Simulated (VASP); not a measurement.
Runs of VASP 6.6.1 on K2S. The structure is that of space group Fm-3m (No. 225), or close to it. The cells are those of the table. 

```csv
cell,gap on the mesh (eV),pressure (GPa)
"a = 5.386 Å, angles 60.0°, 3 atoms",2.17,(c)
"a = 5.353 Å, angles 60.0°, 3 atoms",2.21,-0.7
"a = 5.185 Å, angles 60.0°, 3 atoms",2.45,(a)
"a = 5.021 Å, angles 60.0°, 3 atoms",2.71,(b)
```

Alike in all rows: task single point; level PBE; potentials or basis VASP PAW PBE potentials, release 64 (K_sv, S); no spin polarisation; k mesh 6 × 6 × 6; cutoff (eV) 500; smearing gaussian 0.02 eV.

Fill in the values left out.

(a) 1.1; (b) 3.9; (c) -1.0.

Caveats: the cell stands under pressure (at least some runs).

A k mesh can miss the band edges.

Run times: 4 timed runs behind this (PBE single point; inputs of 3 atoms) took 32 to 36 s of wall time each, on one MPI rank of Intel Xeon Platinum 8259CL (Skylake/Cascade Lake). The hosts were shared with other jobs.
